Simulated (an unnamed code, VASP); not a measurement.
## One calculation of In2SiS, two programs

```
In Si S
1.0
     4.73443    0.00000    0.00000
    -2.36722    4.10014    0.00000
     0.00000    0.00000    5.65020
In Si S
2 1 1
Direct
  0.33333 0.66667 0.00000
  0.00000 0.00000 0.00000
  0.00000 0.00000 0.50000
  0.66667 0.33333 0.50000
```

Alike in both runs: functional PBE; k mesh 6 × 6 × 4; occupations gaussian, width 0.1 eV; no spin polarisation.

The unnamed code relaxed the structure, and its values are those at the end. VASP's run is a single point on that final structure, the one shown.

```csv
,VASP,unnamed code
version,VASP 6.6.1,unnamed code
potentials or method,"VASP PAW PBE potentials, release 64 (In_d, Si, S)","scalar-relativistic, plane waves, PAW"
plane-wave cutoff (eV),520,420
valence electrons in the cell,36,36
```

The unnamed code gave:

```
gap on the k mesh at the Fermi level (eV) : none
pressure (GPa)                            : -0.1
```

**Question.** Estimate VASP's values.

**Answer.** gap on the k mesh at the Fermi level (eV): none; pressure (GPa): -0.2.

A gap of «none» marks a metal or a gap that the smearing closes.

Time and hardware:

- unnamed code: 29 s of wall time on 1 thread of an Arm Neoverse V2, started by `dft run input.yaml --threads 1 --pin off --max-ram 2560MiB --backend cpu --events-out ev --progress --plain --runs-dir out`.

Each time is that of a single run on a host shared with other jobs, which can slow it. The unnamed code's time covers its whole relaxation, of 6 steps. The unnamed code was a development build.
